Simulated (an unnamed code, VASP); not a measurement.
## GaBAs2 in VASP and in the unnamed code

```
B Ga As
1.0
     0.00000    2.60750    2.60750
     2.60750    0.00000    2.60750
    10.43000   10.43000    0.00000
B Ga As
2 2 4
Direct
  0.00000 0.00000 0.00000
  0.00000 0.00000 0.25000
  0.00000 0.00000 0.50000
  0.00000 0.00000 0.75000
  0.25000 0.25000 0.06250
  0.25000 0.25000 0.31250
  0.25000 0.25000 0.56250
  0.25000 0.25000 0.81250
```

Alike in both runs: task single point; functional PBEsol; k mesh 6 × 6 × 6; occupations gaussian, width 0.1 eV; no spin polarisation.

```csv
,VASP,unnamed code
version,VASP 6.6.1,unnamed code
potentials or method,"VASP PAW PBE potentials, release 64 (B, Ga_d, As), cutoff 500 eV","scalar-relativistic, plane waves, PAW"
valence electrons in the cell,52,92
```

The unnamed code gave:

| Property | Result |
| --- | --- |
| gap on the k mesh at the Fermi level (eV) | 1.05 |
| least direct gap on the mesh (eV) | 1.13 |
| pressure (GPa) | 4.2 |
| traceless stress, the component that is largest in VASP (GPa) | -0.11 |
| rms of the force components (eV/Å) | 0.958 |

**Question.** What did VASP give for the same quantities?

**Answer.** gap on the k mesh at the Fermi level (eV): 1.04; least direct gap on the mesh (eV): 1.14; pressure (GPa): 4.5; traceless stress, the component that is largest in VASP (GPa): -0.12; rms of the force components (eV/Å): 0.959.

VASP's potentials were made for PBE, not for PBEsol, and the unnamed code warns of the same on its side. Atom by atom the forces differ by 0.003 eV/Å (rms over components). VASP's potentials hold 52 valence electrons a cell and the unnamed code's 92, so a difference there can come from the potentials and not from the codes.

How long it took:

- unnamed code: 4 s of wall time on 4 threads of an Intel Xeon 6975P-C (Granite Rapids), started by `dft run input.yaml --threads 4 --pin off --max-ram 12288MiB --backend cpu --events-out ev --progress --plain --runs-dir out`.

Each run was timed once on a shared host, so it is rough. A run may also have computed things that aren't shown. The unnamed code was a development build.
